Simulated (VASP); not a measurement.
Crystal: Si3Ge.

```
Si Ge
1.0
     4.22360    0.00000    0.00000
     0.00000    4.22360    0.00000
     0.00000    0.00000    3.98453
Si Ge
3 1
Direct
  0.00000 0.50000 0.50000
  0.50000 0.00000 0.50000
  0.50000 0.50000 0.00000
  0.00000 0.00000 0.00000
```

The cell was generated, and may not be a known phase.

```yaml
Program: VASP 6.6.1
Task: relaxation of cell and atoms
Functional: PBE
Potentials_or_basis: VASP PAW PBE potentials, release 64 (Si, Ge_d)
Cutoff: 500 eV
k_mesh: 5 × 5 × 5
Occupations: gaussian, width 0.2 eV
Spin: no spin polarisation
```

At the start: pressure -6.5 GPa; volume 17.77 Å³/atom.

Task: Where does the relaxation end?

Result: Over 3 steps the energy falls by 36.6 meV/atom and the volume is 16.11 Å³/atom (-9.4 %); space group P4/mmm (No. 123, to 0.1 Å) before and after.

The path:
```tsv
step	energy change (eV)	largest force (eV/Å)	pressure (GPa)	volume (Å³)
1	0.0000	0.0000	-6.54	71.08
2	-0.1453	0.0000	0.71	63.88
3	-0.1465	0.0000	0.01	64.43
```

Final structure:
```
Si Ge
1.0
     4.09063    0.00000    0.00000
     0.00000    4.09063    0.00000
     0.00000    0.00000    3.85032
Si Ge
3 1
Direct
  0.00000 0.50000 0.50000
  0.50000 0.00000 0.50000
  0.50000 0.50000 0.00000
  0.00000 0.00000 0.00000
```

The PBE cell relaxation behind this (4 atoms in its input) took 41 s on one MPI rank of Intel Xeon (Emerald Rapids). Command: `mpirun -np 1 vasp_std > vasp.out`. The host was shared with other jobs, which can slow a run.
